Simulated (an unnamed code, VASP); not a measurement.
**MgSe in VASP and in the unnamed code**

INCAR

```
PREC = Accurate
ENCUT = 600
EDIFF = 1E-6
ISMEAR = 0
SIGMA = 0.02
LREAL = False
LASPH = True
NELM = 120
ALGO = Normal
ISIF = 2
LWAVE = False
LCHARG = False
GGA = PE
NBANDS = 11
GGA_COMPAT = False
```

The input KPOINTS:

```
Automatic mesh
0
Gamma
  8 8 8
```

POSCAR

```
MgSe
1.0
    4.1986978100      0.0000000000      0.0000000000
    2.0993489050      3.6361789663      0.0000000000
    2.0993489050      1.2120596554      3.4282224062
Se Mg
1 1
Direct
    0.7500000000      0.7500000000      0.7500000000
    0.0000000000      0.0000000000      0.0000000000
```

Contents of input.yaml:

```yaml
crystal:
  lattice:
    - [4.19869781, 0.0, 0.0]
    - [2.099348905, 3.6361789663, 0.0]
    - [2.099348905, 1.2120596554, 3.4282224062]
  atoms:
    - { symbol: Se, position: [0.75, 0.75, 0.75] }
    - { symbol: Mg, position: [0.0, 0.0, 0.0] }
hamiltonian:
  xc: pbe
  pseudopotentials: { kind: paw }
kpoints:
  mp_grid: { grid: [8, 8, 8] }
scf:
  occupations: { method: gaussian, width: 0.02 }
output:
  forces: true
  stress: true
  eigenvalues: true
  write_density: true
  write_potential: true
  elf: true
  volumetric_format: npy
```

Alike in both runs: task single point; functional PBE; k mesh 8 × 8 × 8; occupations gaussian, width 0.02 eV; no spin polarisation.

```csv
,VASP,unnamed code
version,VASP 6.6.1,unnamed code
potentials or method,"VASP PAW PBE potentials, release 64 (Se, Mg)",unnamed-code PAW
plane-wave cutoff (eV),600,420
valence electrons in the cell,8,26
```

```csv
,VASP,unnamed code,unnamed code less VASP
gap on the k mesh at the Fermi level (eV),2.66,2.67,+0.007
least direct gap on the mesh (eV),2.66,2.67,+0.007
pressure (GPa),1.3,1.4,+0.04
```

The functional is the same, so the differences come from potentials, cutoffs and numerics. VASP's potentials hold 8 valence electrons a cell and the unnamed code's 26, so a difference there can come from the potentials and not from the codes.

Time and hardware:

- unnamed code: 2.1 s of wall time on 1 thread of an Intel Xeon at 2.3 GHz, started by `dft run input.yaml --threads 1 --pin off --max-ram 3584MiB --backend cpu --events-out ev --progress --plain --runs-dir out`.

Each run was timed once on a host shared with other jobs, which can slow it. A run may also have computed things that aren't shown. The unnamed code was a development build. These times show the scale of the cost.
